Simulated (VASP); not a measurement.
Set up this calculation in VASP 6.6.1, as the native input.

```
Task                   : single point
Functional             : PBE
Potentials or basis    : VASP PAW PBE potentials, release 64 (Zr_sv, Hf_pv, S)
Cutoff                 : 520 eV
k mesh                 : 4 × 4 × 4
Occupations            : gaussian, width 0.1 eV
Spin                   : no spin polarisation
Dipole correction      : no
Further INCAR settings : ALGO = Normal; EDIFF = 1e-07; NBANDS = 44
```

The structure of Hf2ZrS6 lies in POSCAR:

```
Hf2ZrS6
1.0
   -3.1721361570      5.4943009925     -0.0000000016
   -6.3442723140      0.0000000000      0.0000000000
   -3.1721361570      1.8314336661      6.8246966552
Zr Hf S
1 2 6
Direct
    0.5000000000      0.5000000000      0.5000000000
    0.1666668707      0.1666668707      0.4999993879
    0.8333331293      0.8333331293      0.5000006121
    0.2350112583      0.5706814263      0.2879579098
    0.5706814263      0.9063494056      0.2879579098
    0.9063494056      0.2350112583      0.2879579098
    0.0936505944      0.7649887417      0.7120420902
    0.4293185737      0.0936505944      0.7120420902
    0.7649887417      0.4293185737      0.7120420902
```

One way to write it, as run:

INCAR

```
SYSTEM = Hf2ZrS6
PREC = Accurate ; ENCUT = 520
EDIFF = 1E-7 ; ISMEAR = 0
SIGMA = 0.1 ; LREAL = .False.
LASPH = .True. ; NELM = 80
ALGO = Normal ; ISIF = 2
LWAVE = .False. ; LCHARG = .False.
GGA = PE ; NBANDS = 44
```

KPOINTS

```
Automatic mesh
0
Gamma
  4 4 4
  0 0 0
```

Potentials or basis: VASP PAW PBE potentials, release 64 (Zr_sv, Hf_pv, S).

Run with:

```console
$ cat potpaw_PBE.64/Zr_sv/POTCAR potpaw_PBE.64/Hf_pv/POTCAR potpaw_PBE.64/S/POTCAR > POTCAR
$ mpirun -np 1 vasp_std > vasp.out
```

Results of the run:

```
Pressure               : -0.3 GPa
Largest force          : 0.053 eV/Å
Band gap on the k mesh : 1.21 eV (least direct gap 1.67 eV)
```

Caveat: spin-orbit coupling is left out, which moves the levels of the heavy elements; this functional lacks dispersion, which binds layers or chains, so the pressure and a relaxed spacing across them are unreliable.

Wall time 3.8 min on 1 thread of Intel(R) Xeon(R) Platinum 8488C (Sapphire Rapids), with other jobs on the host, peak memory 0.44 GiB.
